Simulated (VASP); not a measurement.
Bi:

```
CELL_PARAMETERS angstrom
5.64603 0.00000 0.00000
-2.82301 4.88960 0.00000
0.00000 0.00000 3.46101
ATOMIC_POSITIONS crystal
Bi 0.00000 0.00000 0.00000
Bi 0.33333 0.66667 0.50000
Bi 0.66667 0.33333 0.50000
```

This isn't the form of Bi at room conditions, which is rhombohedral.

| Property | Result |
| --- | --- |
| Program | VASP 6.6.1 |
| Task | relaxation of cell and atoms |
| Functional | r2SCAN |
| Potentials or basis | VASP PAW PBE potentials, release 64 (Bi_d) |
| Cutoff | 550 eV |
| k mesh | 7 × 7 × 9 |
| Occupations | fermi-dirac, width 0.1 eV |
| Spin | no spin polarisation |

At the start: pressure -0.6 GPa; volume 31.85 Å³/atom.

Question: How do energy, volume and symmetry change on relaxing?

Answer: Over 7 steps the energy falls by 7.7 meV/atom and the volume is 31.51 Å³/atom (-1.1 %); space group P6/mmm (No. 191, to 0.1 Å) before and after.

Step by step:
```csv
step,energy change (eV),largest force (eV/Å),pressure (GPa),volume (Å³)
1,0.0000,0.0000,-0.61,95.55
2,-0.0156,0.0000,0.34,93.87
3,-0.0172,0.0000,0.74,93.23
4,-0.0222,0.0000,0.19,94.29
5,-0.0226,0.0000,0.29,94.07
6,-0.0230,0.0000,-0.14,94.78
7,-0.0231,0.0000,0.01,94.54
```

Final structure:
```yaml
crystal:
  lattice:
    - [5.70548, 0.00000, 0.00000]
    - [-2.85274, 4.94109, 0.00000]
    - [0.00000, 0.00000, 3.35339]
  atoms:
    - { symbol: Bi, position: [0.00000, 0.00000, 0.00000] }
    - { symbol: Bi, position: [0.33333, 0.66667, 0.50000] }
    - { symbol: Bi, position: [0.66667, 0.33333, 0.50000] }
```

Caveat: the PAW data sets were made with another functional, which shifts forces and pressure a little.

The r2SCAN cell relaxation behind this (3 atoms in its input) needed 68 min of wall time on one MPI rank of Intel Xeon Platinum 8259CL (Skylake/Cascade Lake). Launch command: `mpirun -np 1 vasp_std > vasp.out`. The host was shared, so the time is rough.
